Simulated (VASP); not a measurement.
# Al in VASP: single point with PBE

Aim: the single point of Al with PBE.

All numbers are computed with VASP 6.6.1; they aren't measurements. Logs are shortened: lines on timing, memory, paths and dates and some standing lists are left out, and cuts for length are marked.

**1. The cell of the first run**

The cell holds a sublattice, 1 atom: a = 4.472 Å, b = 4.472 Å, c = 4.472 Å, α = 90.00°, β = 90.00°, γ = 90.00°.

**2. Single point, PBE**

File INCAR:

```
SYSTEM = Al
PREC     = Accurate       ! precision mode
ENCUT    = 400            ! plane-wave cutoff, eV
EDIFF    = 1E-6           ! SCF threshold, eV
ISMEAR   = 0              ! smearing method
SIGMA    = 0.1            ! smearing width, eV
LREAL    = .False.        ! projectors in reciprocal space
LASPH    = .True.         ! aspherical terms in the spheres
NELM     = 120            ! most SCF steps
ALGO     = Normal         ! electronic algorithm
ISIF     = 2              ! what is computed and relaxed
LWAVE    = .False.        ! write WAVECAR
LCHARG   = .False.        ! write CHGCAR
GGA      = PE             ! functional
NBANDS   = 8              ! bands
GGA_COMPAT= .False.
```

File KPOINTS:

```
regular mesh
0
Gamma
  6 6 6
  0 0 0
```

File POSCAR:

```
Al
1.0
    4.4716853600      0.0000000000      0.0000000000
    0.0000000000      4.4716853600      0.0000000000
    0.0000000000      0.0000000000      4.4716853600
Al
1
Direct
    0.0000000000      0.0000000000      0.0000000000
```

Potentials or basis: VASP PAW PBE potentials, release 64 (Al).

Started as:

```sh
cat potpaw_PBE.64/Al/POTCAR > POTCAR
mpirun -np 1 vasp_std > vasp.out
```

OUTCAR:

```text
SYSTEM = Al
   PREC = Accurate
   ENCUT = 400
   EDIFF = 1E-6
   ISMEAR = 0
   LREAL = .False.
   LASPH = .True.
   NELM = 120
   ISIF = 2
   GGA = PE

 ion  position               nearest neighbor table
   1  0.000  0.000  0.000-

  LATTYP: Found a simple cubic cell.
 ALAT       =     4.4716853600

  Lattice vectors:

 A1 = (   4.4716853600,   0.0000000000,   0.0000000000)
 A2 = (   0.0000000000,   4.4716853600,   0.0000000000)
 A3 = (   0.0000000000,   0.0000000000,   4.4716853600)

Analysis of symmetry for initial positions (statically):
=====================================================================
 Subroutine PRICEL returns:
 Original cell was already a primitive cell.

 Routine SETGRP: Setting up the symmetry group for a
 simple cubic supercell.

 Subroutine GETGRP returns: Found 48 space group operations
 (whereof 48 operations were pure point group operations)
 out of a pool of 48 trial point group operations.

The static configuration has the point symmetry O_h .

Analysis of symmetry for dynamics (positions and initial velocities):
=====================================================================
 Subroutine PRICEL returns:
 Original cell was already a primitive cell.

 Routine SETGRP: Setting up the symmetry group for a
 simple cubic supercell.

 Subroutine GETGRP returns: Found 48 space group operations
 (whereof 48 operations were pure point group operations)
 out of a pool of 48 trial point group operations.

The dynamic configuration has the point symmetry O_h .

 Subroutine INISYM returns: Found 48 space group operations
 (whereof 48 operations are pure point group operations),
 and found     1 'primitive' translations

----------------------------------------------------------------------------------------

                                     Primitive cell

  volume of cell :      89.4157

  direct lattice vectors                    reciprocal lattice vectors
     4.471685360  0.000000000  0.000000000     0.223629330  0.000000000  0.000000000
     0.000000000  4.471685360  0.000000000     0.000000000  0.223629330  0.000000000
     0.000000000  0.000000000  4.471685360     0.000000000  0.000000000  0.223629330

  length of vectors
     4.471685360  4.471685360  4.471685360     0.223629330  0.223629330  0.223629330

  position of ions in fractional coordinates (direct lattice)
     0.000000000  0.000000000  0.000000000

  ion indices of the primitive-cell ions
   primitive index   ion index
                 1           1

----------------------------------------------------------------------------------------

 KPOINTS: regular mesh

Automatic generation of k-mesh.
 Grid dimensions read from file:
 generate k-points for:    6    6    6

 Generating k-lattice:

  Cartesian coordinates                     Fractional coordinates (reciprocal lattice)
     0.037271555  0.000000000  0.000000000     0.166666667  0.000000000  0.000000000
     0.000000000  0.037271555  0.000000000     0.000000000  0.166666667  0.000000000
     0.000000000  0.000000000  0.037271555     0.000000000  0.000000000  0.166666667

  Length of vectors
     0.037271555  0.037271555  0.037271555

  Shift w.r.t. Gamma in fractional coordinates (k-lattice)
     0.000000000  0.000000000  0.000000000

 Subroutine IBZKPT returns following result:
 ===========================================

 Found     20 irreducible k-points:

 Following reciprocal coordinates:
            Coordinates               Weight
  0.000000  0.000000  0.000000      1.000000
  0.166667  0.000000  0.000000      6.000000
  0.333333  0.000000  0.000000      6.000000
  0.500000  0.000000  0.000000      3.000000
  0.166667  0.166667  0.000000     12.000000
  0.333333  0.166667  0.000000     24.000000
[... 12 lines left out ...]
  0.500000  0.500000  0.333333      6.000000
  0.500000  0.500000  0.500000      1.000000
   k-points           NKPTS =     20   k-points in BZ     NKDIM =     20   number of bands    NBANDS=      8
   number of dos      NEDOS =    301   number of ions     NIONS =      1
   total plane-waves  NPLWV =  27000
   dimension x,y,z NGX =    30 NGY =   30 NGZ =   30
   dimension x,y,z NGXF=    60 NGYF=   60 NGZF=   60
   ions per type =               1
   NGX,Y,Z   is equivalent  to a cutoff of  11.15, 11.15, 11.15 a.u.
   NGXF,Y,Z  is equivalent  to a cutoff of  22.31, 22.31, 22.31 a.u.
 SYSTEM =  Al
   PREC   = accura    normal or accurate (medium, high low for compatibility)
   ISTART =      0    job   : 0-new  1-cont  2-samecut
   ICHARG =      2    charge: 1-file 2-atom 10-const
   ISPIN  =      1    spin polarized calculation?
   LNONCOLLINEAR =      F non collinear calculations
   LSORBIT =      F    spin-orbit coupling
   LASPH  =      T    aspherical Exc in radial PAW
   ENCUT  =  400.0 eV  29.40 Ry    5.42 a.u.   7.29  7.29  7.29*2*pi/ulx,y,z
   NELM   =    120;   NELMIN=  2; NELMDL= -5     # of ELM steps
   EDIFF  = 0.1E-05   stopping-criterion for ELM
   LREAL  =      F    real-space projection
   EDIFFG = 0.1E-04   stopping-criterion for IOM
   NSW    =      0    number of steps for IOM
   IBRION =     -1    ionic relax: 0-MD 1-quasi-New 2-CG
   NFREE  =      0    steps in history (QN), initial steepest desc. (CG)
   ISIF   =      2    stress and relaxation
   ISYM   =      2    0-nonsym 1-usesym 2-fastsym
   POTIM  = 0.5000    time-step for ionic-motion
   TEBEG  =    0.0;   TEEND  =   0.0 temperature during run
   PSTRESS=    0.0 pullay stress
   NELECT =       3.0000    total number of electrons
   NUPDOWN=      -1.0000    fix difference up-down
   EMIN   =  10.00;   EMAX   =-10.00  energy-range for DOS
   EFERMI =   0.00;   METHOD = LEGACY
   ISMEAR =     0;   SIGMA  =   0.10  broadening in eV -4-tet -1-fermi 0-gaus
   EFERMI_NEDOS =   21; number of points for ismear=-14 and -15
   IALGO  =     38    algorithm
   IMIX   =      4    mixing-type and parameters
     AMIX     =   0.40;   BMIX     =  1.00
     AMIX_MAG =   1.60;   BMIX_MAG =  1.00
  volume/ion in A,a.u.               =      89.42       603.41
  Fermi-wavevector in a.u.,A,eV,Ry     =   0.528012  0.997799  3.793263  0.278797
  Thomas-Fermi vector in A             =   1.549444
   LORBIT       =      0    0 simple, 1 ext, 2 COOP (PROOUT), +10 PAW based schemes
   GGA     = PE    functional components
   LHFCALC =     F    Hartree Fock is set to
   AEXX    =    0.0000 exact exchange contribution
   IVDW    =     0    specifies the selected vdW correction
   LEPSILON=     F    determine dielectric tensor
   LRPA    =     F    only Hartree local field effects (RPA)
 non-spin polarized calculation
 Gauss-broadening in eV      SIGMA  =   0.10
  energy-cutoff  :      400.00
  volume of cell :       89.42
 maximum number of plane-waves:      1647
 NGX is ok and might be reduce to    30
   NGX = 15   NGY = 15   NGZ = 15

 number of electron       3.0000000 magnetization

 Free energy of the ion-electron system (eV)
  ---------------------------------------------------
  ext. energy  EPLUGINS =         0.00000000
  ---------------------------------------------------
  free energy    TOTEN  =        -1.13733271 eV

  energy without entropy =       -1.12502033  energy(sigma->0) =       -1.13117652

 E-fermi :  -1.0441     XC(G=0):  -4.9806

 val. band max:       -1.1083600110   @ k =   0.5000   0.5000   0.0000
 cond. band min:      -1.0217866703   @ k =   0.3333   0.1667   0.1667
 fundamental gap:      0.0865733407
 Fermi energy:        -1.0440557985

 k-point     1 :       0.0000    0.0000    0.0000
  band No.  band energies     occupation
      1      -6.1052      2.00000
      2       1.0597      0.00000
      3       1.0597      0.00000
      4       1.0597      0.00000
      5       2.8906      0.00000
      6       3.9421      0.00000
      7       3.9421      0.00000
      8       9.1141      0.00000

 k-point     2 :       0.1667    0.0000    0.0000
  band No.  band energies     occupation
      1      -5.9845      2.00000
      2      -0.0061      0.00000
      3       1.1512      0.00000
      4       1.1512      0.00000
      5       3.3283      0.00000
      6       4.0929      0.00000
      7       5.0393      0.00000
      8       7.8382      0.00000

 k-point     3 :       0.3333    0.0000    0.0000
  band No.  band energies     occupation
      1      -5.6972      2.00000
      2      -1.2823      1.99925
      3       1.3584      0.00000
      4       1.3584      0.00000
      5       3.9225      0.00000
      6       4.4743      0.00000
      7       6.0202      0.00000
      8       6.6171      0.00000

 k-point     4 :       0.5000    0.0000    0.0000
  band No.  band energies     occupation
      1      -5.5185      2.00000
      2      -1.8125      2.00000
      3       1.4780      0.00000
      4       1.4780      0.00000
      5       4.4747      0.00000
      6       4.7388      0.00000
      7       5.4528      0.00000
      8       6.1457      0.00000

 k-point     5 :       0.1667    0.1667    0.0000
  band No.  band energies     occupation
      1      -5.8649      2.00000
      2       0.0323      0.00000
      3       0.2010      0.00000
      4       1.2409      0.00000
      5       3.7593      0.00000
      6       4.8410      0.00000
      7       5.3793      0.00000
      8       6.6504      0.00000

 k-point     6 :       0.3333    0.1667    0.0000
  band No.  band energies     occupation
      1      -5.5808      2.00000
      2      -1.1511      1.86976
      3       0.4034      0.00000
      4       1.4430      0.00000
      5       4.1688      0.00000
      6       4.7322      0.00000
      7       5.7636      0.00000
      8       6.7517      0.00000

 k-point     7 :       0.5000    0.1667    0.0000
  band No.  band energies     occupation
      1      -5.4046      2.00000
      2      -1.6747      2.00000
      3       0.5758      0.00000
      4       1.5591      0.00000
      5       4.0945      0.00000
      6       4.7615      0.00000
      7       5.8664      0.00000
      8       6.2934      0.00000
[... 89 lines left out ...]
 k-point    16 :       0.5000    0.5000    0.1667
  band No.  band energies     occupation
      1      -4.8649      2.00000
      2      -0.9872      0.42098
      3      -0.9872      0.42098
      4       1.0553      0.00000
      5       2.2581      0.00000
      6       5.2075      0.00000
      7       5.2075      0.00000
      8       6.7193      0.00000

 k-point    17 :       0.3333    0.3333    0.3333
  band No.  band energies     occupation
      1      -4.9286      2.00000
      2      -0.4889      0.00000
      3      -0.3605      0.00000
      4      -0.3605      0.00000
      5       3.5021      0.00000
      6       4.1769      0.00000
      7       4.1769      0.00000
      8       7.2995      0.00000

 k-point    18 :       0.5000    0.3333    0.3333
  band No.  band energies     occupation
      1      -4.7677      2.00000
      2      -0.8962      0.03648
      3      -0.2493      0.00000
      4      -0.1855      0.00000
      5       3.1355      0.00000
      6       3.6265      0.00000
      7       4.3222      0.00000
      8       6.5794      0.00000

 k-point    19 :       0.5000    0.5000    0.3333
  band No.  band energies     occupation
      1      -4.6112      2.00000
      2      -0.6979      0.00000
      3      -0.6979      0.00000
      4      -0.0473      0.00000
      5       2.7731      0.00000
      6       3.7908      0.00000
      7       3.7908      0.00000
      8       5.7945      0.00000

 k-point    20 :       0.5000    0.5000    0.5000
  band No.  band energies     occupation
      1      -4.4584      2.00000
      2      -0.5171      0.00000
      3      -0.5171      0.00000
      4      -0.5171      0.00000
      5       3.2293      0.00000
      6       3.2293      0.00000
      7       3.2293      0.00000
      8       4.9307      0.00000

------------------------ aborting loop because EDIFF is reached ----------------------------------------

  FORCE on cell =-STRESS in cart. coord.  units (eV):
  Direction    XX          YY          ZZ          XY          YZ          ZX
  --------------------------------------------------------------------------------------
  -------------------------------------------------------------------------------------
  Total       -1.2389877     -1.2389877     -1.2389877      0.0000000     -0.0000000     -0.0000000
  in kB      -22.2005573    -22.2005573    -22.2005573      0.0000000     -0.0000000     -0.0000000
  external PRESSURE =     -22.2005573 kB  Pullay stress =       0.0000000 kB

 VOLUME and BASIS-vectors are now :
 -----------------------------------------------------------------------------
  energy-cutoff  :      400.00
  volume of cell :       89.42
      direct lattice vectors                 reciprocal lattice vectors
     4.471685360  0.000000000  0.000000000     0.223629330  0.000000000  0.000000000
     0.000000000  4.471685360  0.000000000     0.000000000  0.223629330  0.000000000
     0.000000000  0.000000000  4.471685360     0.000000000  0.000000000  0.223629330

 POSITION                                       TOTAL-FORCE (eV/Angst)
 -----------------------------------------------------------------------------------
      0.00000      0.00000      0.00000         0.000000      0.000000      0.000000
 -----------------------------------------------------------------------------------
    total drift:                               -0.000000     -0.000000      0.000000

  FREE ENERGIE OF THE ION-ELECTRON SYSTEM (eV)
  ---------------------------------------------------
  free  energy   TOTEN  =        -1.1373327150 eV

  energy  without entropy=       -1.1250203323  energy(sigma->0) =       -1.13117652
```

Wall time 10 s (1 thread of AMD EPYC 7R13, shared host); peak memory 0.12 GiB.

Results:

```
Free energy : -1.1373 eV
Pressure    : -2.2 GPa
```
